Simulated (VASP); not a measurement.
# InAs (F-43m) in VASP: elastic constants with PBEsol

Aim: the elastic constants of InAs with PBEsol.

All numbers are computed with VASP 6.6.1; they aren't measurements. Logs are shortened: lines on timing, memory, paths and dates and some standing lists are left out, and cuts for length are marked.

**1. The cell of the first run**

It takes space group F-43m (No. 216, cubic). The conventional cell has a = 5.826 Å, b = 5.826 Å, c = 5.826 Å, α = 90.00°, β = 90.00°, γ = 90.00°. Within 3.3 Å of In (site symmetry -43m) lie 4 As at 2.52 Å. As (site symmetry -43m) has 4 In at 2.52 Å within 3.3 Å.

**2. Elastic constants, PBEsol**

The input, INCAR:

```
ALGO     = Normal         # electronic algorithm
EDIFF    = 1E-8           # SCF threshold, eV
ENCUT    = 600            # plane-wave cutoff, eV
GGA      = PS             # functional
IBRION   = 6              # ionic algorithm
ISIF     = 3              # what is computed and relaxed
ISMEAR   = -1             # smearing method
LASPH    = T              # aspherical terms in the spheres
LCHARG   = T              # write CHGCAR
LREAL    = F              # projectors in reciprocal space
LWAVE    = F              # write WAVECAR
NELM     = 60             # most SCF steps
NFREE    = 2            
NSW      = 1              # ionic steps
POTIM    = 0.015          # step
PREC     = Accurate       # precision mode
SIGMA    = 0.08           # smearing width, eV
```

The input, KPOINTS:

```
k-points
0
Gamma
  14 14 14
```

The input, POSCAR:

```
InAs
1.0
    0.0000000000      2.9129825680      2.9129825680
    2.9129825680      0.0000000000      2.9129825680
    2.9129825680      2.9129825680      0.0000000000
In As
1 1
Direct
    0.0000000000      0.0000000000      0.0000000000
    0.7500000000      0.7500000000      0.7500000000
```

Potentials or basis: VASP PAW PBE potentials, release 64 (In_d, As).

Command:

```sh
$ cat potpaw_PBE.64/In_d/POTCAR potpaw_PBE.64/As/POTCAR > POTCAR
$ mpirun -np 1 vasp_std > vasp.out
```

OUTCAR:

```text
EDIFF = 1E-8
   ENCUT = 600
   GGA = PS
   IBRION = 6
   ISIF = 3
   ISMEAR = -1
   LASPH = T
   LREAL = F
   NELM = 60
   NFREE = 2
   NSW = 1
   POTIM = 0.015
   PREC = Accurate

 ion  position               nearest neighbor table
   1  0.000  0.000  0.000-   2 2.52   2 2.52   2 2.52   2 2.52
   2  0.750  0.750  0.750-   1 2.52   1 2.52   1 2.52   1 2.52

  LATTYP: Found a face centered cubic cell.
 ALAT       =     5.8259651360

  Lattice vectors:

 A1 = (   0.0000000000,   2.9129825680,   2.9129825680)
 A2 = (   2.9129825680,   0.0000000000,   2.9129825680)
 A3 = (   2.9129825680,   2.9129825680,   0.0000000000)

Analysis of symmetry for initial positions (statically):
=====================================================================
 Subroutine PRICEL returns:
 Original cell was already a primitive cell.

 Routine SETGRP: Setting up the symmetry group for a
 face centered cubic supercell.

 Subroutine GETGRP returns: Found 24 space group operations
 (whereof 24 operations were pure point group operations)
 out of a pool of 48 trial point group operations.

The static configuration has the point symmetry T_d .

Analysis of symmetry for dynamics (positions and initial velocities):
=====================================================================
 Subroutine PRICEL returns:
 Original cell was already a primitive cell.

 Routine SETGRP: Setting up the symmetry group for a
 face centered cubic supercell.

 Subroutine GETGRP returns: Found 24 space group operations
 (whereof 24 operations were pure point group operations)
 out of a pool of 48 trial point group operations.

The dynamic configuration has the point symmetry T_d .

[... 715 lines left out ...]
  band No.  band energies     occupation
      1      -9.1721      2.00000
      2      -8.9999      2.00000
      3      -8.9929      2.00000
      4      -8.8710      2.00000
      5      -8.8423      2.00000
      6      -6.2121      2.00000
      7       1.6849      2.00000
      8       4.1265      2.00000
      9       4.2378      2.00000
     10       8.1010      0.00000
     11       9.0185      0.00000
     12      10.9499      0.00000
     13      11.2980      0.00000

 [... further k-points ...]

------------------------ aborting loop because EDIFF is reached ----------------------------------------

  FORCE on cell =-STRESS in cart. coord.  units (eV):
  Direction    XX          YY          ZZ          XY          YZ          ZX
  --------------------------------------------------------------------------------------
  -------------------------------------------------------------------------------------
  Total        3.1377656      3.1416687      3.1416687      0.0000000     -0.1999501      0.0000000
  in kB      101.6921479    101.8186448    101.8186448      0.0000000     -6.4802006      0.0000000
  external PRESSURE =     101.7764791 kB  Pullay stress =       0.0000000 kB
[... 17 lines left out ...]
  FREE ENERGIE OF THE ION-ELECTRON SYSTEM (eV)
  ---------------------------------------------------
  free  energy   TOTEN  =        -8.2922394384 eV

  energy  without entropy=       -8.2920398315  energy(sigma->0) =       -8.29213963

 INTERNAL STRAIN TENSORS FROM STRAINED CELLS
 ============================================

 INTERNAL STRAIN TENSOR FOR ION    1 for displacements in x,y,z  (eV/Angst):
          X           Y           Z          XY          YZ          ZX
  --------------------------------------------------------------------------------
  x     0.00000     0.00000    -0.00000    -0.00000   -13.32204    -0.00000
  y    -0.00000    -0.00000    -0.00000    -0.00000    -0.00000   -13.32200
  z    -0.00000    -0.00000     0.00000   -13.32175    -0.00000     0.00000

 INTERNAL STRAIN TENSORS FROM DISPLACED ATOMS
 ============================================

 INTERNAL STRAIN TENSOR FOR ION    1 for displacements in x,y,z  (eV/Angst):
          X           Y           Z          XY          YZ          ZX
  --------------------------------------------------------------------------------
  x     0.00000     0.00000     0.00000     0.00000   -13.33202     0.00000
  y    -0.00000    -0.00000    -0.00000     0.00000     0.00000   -13.33202
  z     0.00000     0.00000     0.00000   -13.33202     0.00000     0.00000

 INTERNAL STRAIN TENSOR FOR ION    2 for displacements in x,y,z  (eV/Angst):
          X           Y           Z          XY          YZ          ZX
  --------------------------------------------------------------------------------
  x     0.00000     0.00000     0.00000     0.00000    13.33006     0.00000
  y     0.00000    -0.00000     0.00000     0.00000     0.00000    13.33006
  z     0.00000     0.00000     0.00000    13.33006     0.00000     0.00000

 Eigenvectors and eigenvalues of the dynamical matrix
 ----------------------------------------------------

   1 f  =    7.456911 THz    46.853152 2PiTHz  248.735769 cm-1    30.839291 meV
             X         Y         Z           dx          dy          dz
      0.000000  0.000000  0.000000     0.000000    0.628386    0.000000
      4.369474  4.369474  4.369474     0.000000   -0.777902    0.000000
[... 21 lines left out ...]
   6 f/i=    0.000046 THz     0.000290 2PiTHz    0.001542 cm-1     0.000191 meV
             X         Y         Z           dx          dy          dz
      0.000000  0.000000  0.000000     0.000000    0.000000    0.777902
      4.369474  4.369474  4.369474     0.000000    0.000000    0.628386

--------------------------------------------------------------------------------------------------------

 ELASTIC MODULI CONTR FROM IONIC RELAXATION (kBar)
 Direction    XX          YY          ZZ          XY          YZ          ZX
 --------------------------------------------------------------------------------
 XX          -0.0000     -0.0000     -0.0000      0.0000      0.0000     -0.0000
 YY          -0.0000     -0.0000     -0.0000      0.0000      0.0000     -0.0000
 ZZ          -0.0000     -0.0000     -0.0000      0.0000      0.0000     -0.0000
 XY           0.0000      0.0000      0.0000   -558.3598      0.0000     -0.0000
 YZ           0.0000      0.0000      0.0000      0.0000   -558.3598      0.0000
 ZX          -0.0000     -0.0000     -0.0000     -0.0000      0.0000   -558.3598
 --------------------------------------------------------------------------------

 TOTAL ELASTIC MODULI (kBar)
 Direction    XX          YY          ZZ          XY          YZ          ZX
 --------------------------------------------------------------------------------
 XX        1088.3091    804.5288    804.5288      0.0000      0.0000     -0.0000
 YY         804.5288   1088.3091    804.5288     -0.0000      0.0000     -0.0000
 ZZ         804.5288    804.5288   1088.3091      0.0000      0.0000      0.0000
 XY           0.0000     -0.0000      0.0000    348.0233      0.0000     -0.0000
 YZ           0.0000      0.0000      0.0000      0.0000    348.0233      0.0000
 ZX          -0.0000     -0.0000      0.0000     -0.0000      0.0000    348.0233
 --------------------------------------------------------------------------------
```

OSZICAR:

```text
N       E                     dE             d eps       ncg     rms          rms(c)
DAV:   1     0.121201788339E+03    0.12120E+03   -0.93154E+03  2714   0.172E+03
DAV:   2     0.291443314178E+00   -0.12091E+03   -0.11709E+03  2794   0.354E+02
DAV:   3    -0.840828714348E+01   -0.86997E+01   -0.86416E+01  3547   0.957E+01
DAV:   4    -0.862915942641E+01   -0.22087E+00   -0.22072E+00  3127   0.166E+01
[... 211 lines left out ...]
DAV:   3    -0.829224581575E+01    0.87270E-04   -0.18740E-04 12039   0.166E-01    0.251E-02
DAV:   4    -0.829223945992E+01    0.63558E-05   -0.38035E-05 17094   0.649E-02    0.942E-03
DAV:   5    -0.829223940699E+01    0.52927E-07   -0.27654E-06 11888   0.157E-02    0.373E-03
DAV:   6    -0.829223943429E+01   -0.27291E-07   -0.32653E-07 14206   0.441E-03    0.107E-03
DAV:   7    -0.829223943835E+01   -0.40675E-08   -0.21710E-08 11808   0.214E-03
  17 F= -.82922394E+01 E0= -.82921396E+01  d E =-.199607E-03
```

It took 47 min on 1 thread of Intel Xeon Platinum 8488C (Sapphire Rapids), shared host; peak memory 1.1 GiB.

What came out:

```yaml
Elastic_constants_C11_C12_C44: 119, 91, 35 GPa
Voigt_bulk_modulus: 100 GPa
Highest_phonon_frequency_at_Γ_LO-TO_splitting_left_out: 249 cm⁻¹
```

Phonon frequencies in cm⁻¹ (negative: imaginary):
| q point | frequencies |
| --- | --- |
| (0.000, 0.000, 0.000) | 0 0 0 249 249 249 |

Elastic tensor in Voigt notation (GPa, in the Cartesian axes of the cell as first typed):
```
119  91  91   0   0   0
 91 119  91   0   0   0
 91  91 119   0   0   0
  0   0   0  35   0   0
  0   0   0   0  35   0
  0   0   0   0   0  35
```

Clamped-ion elastic tensor (GPa):
```
119  91  91   0   0   0
 91 119  91   0   0   0
 91  91 119   0   0   0
  0   0   0  91   0   0
  0   0   0   0  91   0
  0   0   0   0   0  91
```

Note on the elastic constants: the cell is under a pressure of 10.2 GPa, the mean of the first three numbers on the first "in kB" line of OUTCAR. That line isn't among those quoted here. VASP's IBRION = 6 tables leave the pressure out of the nine constants of the upper-left block (C11, C12, …, C33). This is a convention, and it matters only for a stressed cell: the moduli and the test of stability need the slopes of stress against strain, which include it. So 10.2 GPa was added to those nine, and the others, such as C44, are unchanged. That makes C11 119 GPa in place of 109, and the Voigt bulk modulus 100 GPa in place of 90. The table in the OUTCAR excerpt is as VASP printed it.

Caveat: the cell is under stress, which shifts elastic constants; the PAW data sets were made with another functional, which shifts forces and pressure a little; spin-orbit coupling is left out, which moves the levels of the heavy elements.
